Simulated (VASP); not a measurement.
# ZrInSe3 (P1) in VASP: single point with PBE

Aim: the single point of ZrInSe3 with PBE.

All numbers are computed with VASP 6.6.1; they aren't measurements. Logs are shortened: lines on timing, memory, paths and dates and some standing lists are left out, and cuts for length are marked.

### 1 The cell of the first run

The typed cell holds 5 atoms: a = 5.238 Å, b = 5.260 Å, c = 5.330 Å, α = 90.49°, β = 89.47°, γ = 89.41°.

The cell was generated, and may not be a known phase.

### 2 Single point, PBE

Input file INCAR:

```
PREC = Accurate
ENCUT = 500
EDIFF = 1E-6
ISMEAR = 0
SIGMA = 0.15
LREAL = False
LASPH = True
NELM = 120
ALGO = Normal
ISIF = 2
LWAVE = False
LCHARG = False
GGA = PE
NBANDS = 30
GGA_COMPAT = False
```

Input file KPOINTS:

```
regular mesh
0
Gamma
  3 3 3
```

Input file POSCAR:

```
ZrInSe3
1.0
    5.2378594200      0.0253195206      0.0119536603
    0.0291462181      5.2596277632     -0.0271885720
    0.0374299561     -0.0177813996      5.3302959827
Zr In Se
1 1 3
Direct
    0.5057041324      0.4772745757      0.4617233639
    0.9937577316      1.0000842363      0.9955442771
    0.4673366798      0.9947731548      0.5162431397
    0.9903641130      0.5180455796      0.5275577931
    0.4828373332      0.5098164636      0.9889344462
```

Potentials or basis: VASP PAW PBE potentials, release 64 (Zr_sv, In_d, Se).

The run is started by

```console
$ cat potpaw_PBE.64/Zr_sv/POTCAR potpaw_PBE.64/In_d/POTCAR potpaw_PBE.64/Se/POTCAR > POTCAR
$ mpirun -np 1 vasp_std > vasp.out
```

OUTCAR:

```text
PREC = Accurate
   ENCUT = 500
   EDIFF = 1E-6
   ISMEAR = 0
   LREAL = False
   LASPH = True
   NELM = 120
   ISIF = 2
   GGA = PE

 ion  position               nearest neighbor table
   1  0.506  0.477  0.462-   5 2.53   3 2.57   4 2.58   4 2.72   3 2.74   5 2.82
   2  0.994  0.000  0.996-
   3  0.467  0.995  0.516-   1 2.57   1 2.74
   4  0.990  0.518  0.528-   1 2.58   1 2.72
   5  0.483  0.510  0.989-   1 2.53   1 2.82

  LATTYP: Found a triclinic cell.
 ALAT       =     7.4384870341
 B/A-ratio  =     0.7041666178
 C/A-ratio  =     1.0109882772
 COS(alpha) =     0.0006649042
 COS(beta)  =     0.5126526511
 COS(gamma) =     0.6975109753

  Lattice vectors:

 A1 = (  -5.2004294639,  -0.0431009202,   5.3183423224)
 A2 = (  -5.2378594200,  -0.0253195206,  -0.0119536603)
 A3 = (   0.0082837380,  -5.2774091628,   5.3574845547)

Analysis of symmetry for initial positions (statically):
=====================================================================
 Subroutine PRICEL returns:
 Original cell was already a primitive cell.

 Routine SETGRP: Setting up the symmetry group for a
 triclinic supercell.

 Subroutine GETGRP returns: Found  1 space group operations
 (whereof  1 operations were pure point group operations)
 out of a pool of  2 trial point group operations.

The static configuration has the point symmetry C_1 .

Analysis of symmetry for dynamics (positions and initial velocities):
=====================================================================
 Subroutine PRICEL returns:
 Original cell was already a primitive cell.

 Routine SETGRP: Setting up the symmetry group for a
 triclinic supercell.

 Subroutine GETGRP returns: Found  1 space group operations
 (whereof  1 operations were pure point group operations)
 out of a pool of  2 trial point group operations.

The dynamic configuration has the point symmetry C_1 .

 Subroutine INISYM returns: Found  1 space group operations
 (whereof  1 operations are pure point group operations),
 and found     1 'primitive' translations

----------------------------------------------------------------------------------------

                                     Primitive cell

  volume of cell :     146.8365

  direct lattice vectors                    reciprocal lattice vectors
     5.237859420  0.025319521  0.011953660     0.190925902 -0.001064964 -0.001344256
     0.029146218  5.259627763 -0.027188572    -0.000920569  0.190135937  0.000640741
     0.037429956 -0.017781400  5.330295983    -0.000432864  0.000972226  0.187613126

  length of vectors
     5.237934256  5.259778791  5.330457058     0.190933604  0.190139245  0.187616144

  position of ions in fractional coordinates (direct lattice)
     0.505704132  0.477274576  0.461723364
     0.993757732  0.000084236  0.995544277
     0.467336680  0.994773155  0.516243140
     0.990364113  0.518045580  0.527557793
     0.482837333  0.509816464  0.988934446

  ion indices of the primitive-cell ions
   primitive index   ion index
                 1           1
                 2           2
                 3           3
                 4           4
                 5           5

----------------------------------------------------------------------------------------

 KPOINTS: regular mesh

Automatic generation of k-mesh.
 Grid dimensions read from file:
 generate k-points for:    3    3    3

 Generating k-lattice:

  Cartesian coordinates                     Fractional coordinates (reciprocal lattice)
     0.063641967 -0.000354988 -0.000448085     0.333333333  0.000000000  0.000000000
    -0.000306856  0.063378646  0.000213580    -0.000000000  0.333333333  0.000000000
    -0.000144288  0.000324075  0.062537709     0.000000000  0.000000000  0.333333333

  Length of vectors
     0.063644535  0.063379748  0.062538715

  Shift w.r.t. Gamma in fractional coordinates (k-lattice)
     0.000000000  0.000000000  0.000000000

 Subroutine IBZKPT returns following result:
 ===========================================

 Found     14 irreducible k-points:

 Following reciprocal coordinates:
            Coordinates               Weight
  0.000000  0.000000  0.000000      1.000000
  0.333333  0.000000  0.000000      2.000000
 -0.000000  0.333333  0.000000      2.000000
  0.333333  0.333333  0.000000      2.000000
 -0.333333  0.333333 -0.000000      2.000000
  0.000000  0.000000  0.333333      2.000000
  0.333333  0.000000  0.333333      2.000000
 -0.333333  0.000000  0.333333      2.000000
  0.000000  0.333333  0.333333      2.000000
  0.333333  0.333333  0.333333      2.000000
 -0.333333  0.333333  0.333333      2.000000
  0.000000 -0.333333  0.333333      2.000000
  0.333333 -0.333333  0.333333      2.000000
 -0.333333 -0.333333  0.333333      2.000000
   k-points           NKPTS =     14   k-points in BZ     NKDIM =     14   number of bands    NBANDS=     30
   number of dos      NEDOS =    301   number of ions     NIONS =      5
   total plane-waves  NPLWV =  64000
   dimension x,y,z NGX =    40 NGY =   40 NGZ =   40
   dimension x,y,z NGXF=    80 NGYF=   80 NGZF=   80
   ions per type =               1   1   3
   NGX,Y,Z   is equivalent  to a cutoff of  12.70, 12.64, 12.48 a.u.
   NGXF,Y,Z  is equivalent  to a cutoff of  25.39, 25.29, 24.95 a.u.
 SYSTEM =  unknown system
   PREC   = accura    normal or accurate (medium, high low for compatibility)
   ISTART =      0    job   : 0-new  1-cont  2-samecut
   ICHARG =      2    charge: 1-file 2-atom 10-const
   ISPIN  =      1    spin polarized calculation?
   LNONCOLLINEAR =      F non collinear calculations
   LSORBIT =      F    spin-orbit coupling
   LASPH  =      T    aspherical Exc in radial PAW
   ENCUT  =  500.0 eV  36.75 Ry    6.06 a.u.   9.55  9.59  9.72*2*pi/ulx,y,z
   NELM   =    120;   NELMIN=  2; NELMDL= -5     # of ELM steps
   EDIFF  = 0.1E-05   stopping-criterion for ELM
   LREAL  =      F    real-space projection
[... 7 lines left out ...]
   TEBEG  =    0.0;   TEEND  =   0.0 temperature during run
   PSTRESS=    0.0 pullay stress
   NELECT =      43.0000    total number of electrons
   NUPDOWN=      -1.0000    fix difference up-down
   EMIN   =  10.00;   EMAX   =-10.00  energy-range for DOS
   EFERMI =   0.00;   METHOD = LEGACY
   ISMEAR =     0;   SIGMA  =   0.15  broadening in eV -4-tet -1-fermi 0-gaus
   EFERMI_NEDOS =   21; number of points for ismear=-14 and -15
   IALGO  =     38    algorithm
   IMIX   =      4    mixing-type and parameters
     AMIX     =   0.40;   BMIX     =  1.00
     AMIX_MAG =   1.60;   BMIX_MAG =  1.00
  volume/ion in A,a.u.               =      29.37       198.18
  Fermi-wavevector in a.u.,A,eV,Ry     =   1.087142  2.054401 16.080426  1.181878
  Thomas-Fermi vector in A             =   2.223295
   LORBIT       =      0    0 simple, 1 ext, 2 COOP (PROOUT), +10 PAW based schemes
   GGA     = PE    functional components
   LHFCALC =     F    Hartree Fock is set to
   AEXX    =    0.0000 exact exchange contribution
   IVDW    =     0    specifies the selected vdW correction
   LEPSILON=     F    determine dielectric tensor
   LRPA    =     F    only Hartree local field effects (RPA)
 non-spin polarized calculation
 Gauss-broadening in eV      SIGMA  =   0.15
  energy-cutoff  :      500.00
  volume of cell :      146.84
 maximum number of plane-waves:      3763
 NGX is ok and might be reduce to    40

 number of electron      42.9999998 magnetization

 Free energy of the ion-electron system (eV)
  ---------------------------------------------------
  ext. energy  EPLUGINS =         0.00000000
  ---------------------------------------------------
  free energy    TOTEN  =       -24.83951362 eV

  energy without entropy =      -24.76013092  energy(sigma->0) =      -24.79982227

 E-fermi :   3.1418     XC(G=0):  -9.0017

 val. band max:        3.1230368658   @ k =   0.3333   0.0000   0.3333
 cond. band min:       3.1471642877   @ k =   0.3333   0.3333   0.0000
 fundamental gap:      0.0241274219
 Fermi energy:         3.1418126712

 k-point     1 :       0.0000    0.0000    0.0000
  band No.  band energies     occupation
      1     -45.9700      2.00000
      2     -24.0185      2.00000
      3     -24.0163      2.00000
      4     -24.0126      2.00000
      5     -10.4751      2.00000
      6     -10.4731      2.00000
[... 22 lines left out ...]
     29       7.9836      0.00000
     30       8.1001      0.00000

 k-point     2 :       0.3333    0.0000    0.0000
  band No.  band energies     occupation
      1     -45.9700      2.00000
      2     -24.0225      2.00000
      3     -24.0181      2.00000
      4     -24.0141      2.00000
      5     -10.4719      2.00000
      6     -10.4702      2.00000
[... 22 lines left out ...]
     29       7.1888      0.00000
     30       7.3145      0.00000

 k-point     3 :      -0.0000    0.3333    0.0000
  band No.  band energies     occupation
      1     -45.9700      2.00000
      2     -24.0252      2.00000
      3     -24.0164      2.00000
      4     -24.0128      2.00000
      5     -10.4721      2.00000
      6     -10.4704      2.00000
[... 22 lines left out ...]
     29       7.2085      0.00000
     30       7.3376      0.00000

 k-point     4 :       0.3333    0.3333    0.0000
  band No.  band energies     occupation
      1     -45.9700      2.00000
      2     -24.0252      2.00000
      3     -24.0216      2.00000
      4     -24.0149      2.00000
      5     -10.4743      2.00000
      6     -10.4701      2.00000
[... 22 lines left out ...]
     29       7.4300      0.00000
     30       8.9906      0.00000

 k-point     5 :      -0.3333    0.3333   -0.0000
  band No.  band energies     occupation
      1     -45.9700      2.00000
      2     -24.0251      2.00000
      3     -24.0216      2.00000
      4     -24.0149      2.00000
      5     -10.4746      2.00000
      6     -10.4698      2.00000
[... 22 lines left out ...]
     29       7.3047      0.00000
     30       9.0100      0.00000

 k-point     6 :       0.0000    0.0000    0.3333
  band No.  band energies     occupation
      1     -45.9700      2.00000
      2     -24.0232      2.00000
      3     -24.0171      2.00000
      4     -24.0129      2.00000
      5     -10.4717      2.00000
      6     -10.4711      2.00000
[... 22 lines left out ...]
     29       7.2777      0.00000
     30       7.3920      0.00000

 k-point     7 :       0.3333    0.0000    0.3333
  band No.  band energies     occupation
      1     -45.9700      2.00000
      2     -24.0234      2.00000
      3     -24.0215      2.00000
      4     -24.0155      2.00000
      5     -10.4761      2.00000
      6     -10.4696      2.00000
[... 22 lines left out ...]
     29       7.4373      0.00000
     30       8.8229      0.00000

 k-point     8 :      -0.3333    0.0000    0.3333
  band No.  band energies     occupation
      1     -45.9700      2.00000
      2     -24.0234      2.00000
      3     -24.0215      2.00000
      4     -24.0155      2.00000
      5     -10.4763      2.00000
      6     -10.4696      2.00000
[... 22 lines left out ...]
     29       7.2386      0.00000
     30       8.8415      0.00000

 k-point     9 :       0.0000    0.3333    0.3333
  band No.  band energies     occupation
      1     -45.9700      2.00000
      2     -24.0255      2.00000
      3     -24.0216      2.00000
      4     -24.0130      2.00000
      5     -10.4765      2.00000
      6     -10.4696      2.00000
[... 22 lines left out ...]
     29       7.2254      0.00000
     30       8.8489      0.00000

 k-point    10 :       0.3333    0.3333    0.3333
  band No.  band energies     occupation
      1     -45.9700      2.00000
      2     -24.0252      2.00000
      3     -24.0230      2.00000
      4     -24.0192      2.00000
      5     -10.4757      2.00000
      6     -10.4749      2.00000
[... 22 lines left out ...]
     29       8.5602      0.00000
     30       8.7333      0.00000

 k-point    11 :      -0.3333    0.3333    0.3333
  band No.  band energies     occupation
      1     -45.9700      2.00000
      2     -24.0252      2.00000
      3     -24.0229      2.00000
      4     -24.0192      2.00000
      5     -10.4754      2.00000
      6     -10.4751      2.00000
[... 22 lines left out ...]
     29       8.6136      0.00000
     30       8.8049      0.00000

 k-point    12 :       0.0000   -0.3333    0.3333
  band No.  band energies     occupation
      1     -45.9700      2.00000
      2     -24.0255      2.00000
      3     -24.0216      2.00000
      4     -24.0130      2.00000
      5     -10.4762      2.00000
      6     -10.4696      2.00000
[... 22 lines left out ...]
     29       7.4602      0.00000
     30       8.8353      0.00000

 k-point    13 :       0.3333   -0.3333    0.3333
  band No.  band energies     occupation
      1     -45.9700      2.00000
      2     -24.0253      2.00000
      3     -24.0230      2.00000
      4     -24.0192      2.00000
      5     -10.4760      2.00000
      6     -10.4747      2.00000
[... 22 lines left out ...]
     29       8.5308      0.00000
     30       8.7170      0.00000

 k-point    14 :      -0.3333   -0.3333    0.3333
  band No.  band energies     occupation
      1     -45.9700      2.00000
      2     -24.0253      2.00000
      3     -24.0229      2.00000
      4     -24.0192      2.00000
      5     -10.4757      2.00000
      6     -10.4748      2.00000
[... 22 lines left out ...]
     29       8.5554      0.00000
     30       8.7312      0.00000

------------------------ aborting loop because EDIFF is reached ----------------------------------------

  FORCE on cell =-STRESS in cart. coord.  units (eV):
  Direction    XX          YY          ZZ          XY          YZ          ZX
  --------------------------------------------------------------------------------------
  -------------------------------------------------------------------------------------
  Total        0.0822690      0.0706083      0.1056639      0.1145304     -0.0996331      0.0671145
  in kB        0.8976620      0.7704286      1.1529305      1.2496760     -1.0871266      0.7323070
  external PRESSURE =       0.9403404 kB  Pullay stress =       0.0000000 kB

 VOLUME and BASIS-vectors are now :
 -----------------------------------------------------------------------------
  energy-cutoff  :      500.00
  volume of cell :      146.84
      direct lattice vectors                 reciprocal lattice vectors
     5.237859420  0.025319521  0.011953660     0.190925902 -0.001064964 -0.001344256
     0.029146218  5.259627763 -0.027188572    -0.000920569  0.190135937  0.000640741
     0.037429956 -0.017781400  5.330295983    -0.000432864  0.000972226  0.187613126

 POSITION                                       TOTAL-FORCE (eV/Angst)
 -----------------------------------------------------------------------------------
      2.68000      2.51488      2.45419        -0.036688      0.033591      0.041352
      5.24243      0.00790      5.31842         0.034946     -0.030287     -0.048215
      2.49616      5.23479      2.73027        -0.017577     -0.020466      0.018445
      5.22223      2.74042      2.80979         0.033069      0.002910     -0.005106
      2.58091      2.67609      5.26322        -0.013750      0.014252     -0.006476
 -----------------------------------------------------------------------------------
    total drift:                               -0.000128     -0.000218      0.000373

  FREE ENERGIE OF THE ION-ELECTRON SYSTEM (eV)
  ---------------------------------------------------
  free  energy   TOTEN  =       -24.8395136163 eV

  energy  without entropy=      -24.7601309211  energy(sigma->0) =      -24.79982227
```

It took 48 s on 1 thread of Intel Xeon 8481C, shared host; peak memory 0.26 GiB.

What came out:

| Property | Result |
| --- | --- |
| Free energy | -24.8395 eV |
| Pressure | 0.1 GPa |
| Largest force | 0.067 eV/Å |
| Band gap on the k mesh | zero (an odd number of electrons rules out a gap without spin polarisation) |

Forces on the atoms (eV/Å):
```
Zr  -0.037  0.034  0.041
In   0.035 -0.030 -0.048
Se  -0.018 -0.020  0.018
Se   0.033  0.003 -0.005
Se  -0.014  0.014 -0.006
```

Stress tensor (GPa, compression positive):
```
 0.09  0.12  0.07
 0.12  0.08 -0.11
 0.07 -0.11  0.12
```

Caveat: the k points lie up to 0.40 Å⁻¹ apart, too coarse for converged energies and pressures of a metal; spin-orbit coupling is left out, which moves the levels of the heavy elements; an odd number of electrons without spin polarisation forces a metal; a magnetic or distorted state may lie lower.

The gap in the log of VASP goes by the Fermi energy; the results here count the filled bands.